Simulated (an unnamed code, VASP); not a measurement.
# Two plane-wave programs on BP

```xyz
12
Lattice="4.5483 0.0000 0.0000 0.0000 2.2742 -2.2742 0.0000 6.8225 6.8225" Properties=species:S:1:pos:R:3 pbc="T T T"
B     0.0000    2.2742    2.2742
B     2.2742    4.5483    2.2742
B     0.0000    4.5483    4.5483
B     2.2742    6.8225    4.5483
B     0.0000    6.8225    6.8225
B     2.2742    2.2742    0.0000
P     3.4112    3.4112    3.4112
P     1.1371    5.6854    3.4112
P     3.4112    5.6854    5.6854
P     1.1371    7.9595    5.6854
P     3.4112    1.1371    1.1371
P     1.1371    3.4112    1.1371
```

Alike in both runs: task single point; functional PBE; k mesh 6 × 8 × 3; occupations gaussian, width 0.05 eV; no spin polarisation.

|  | VASP | unnamed code |
| --- | --- | --- |
| version | VASP 6.6.1 | unnamed code |
| potentials or method | VASP PAW PBE potentials, release 64 (B, P), cutoff 520 eV | scalar-relativistic, plane waves, PAW |
| valence electrons in the cell | 48 | 48 |

The unnamed code gave:

| Quantity | Value |
| --- | --- |
| gap on the k mesh at the Fermi level (eV) | 1.25 |
| least direct gap on the mesh (eV) | 1.35 |
| pressure (GPa) | 0.0 |

Task: What did VASP give for the same quantities?

Result: gap on the k mesh at the Fermi level (eV): 1.24; least direct gap on the mesh (eV): 1.35; pressure (GPa): -0.2.

How long it took:

- unnamed code: 16 s of wall time on 2 threads of an Intel Xeon Platinum 8259CL (Skylake/Cascade Lake), started by `dft run input.yaml --threads 2 --pin off --max-ram 5120MiB --backend cpu --events-out ev --progress --plain --runs-dir out`.

Each time is that of a single run on a shared host, so it is rough. A time includes anything else that the run computed. The unnamed code was a development build.
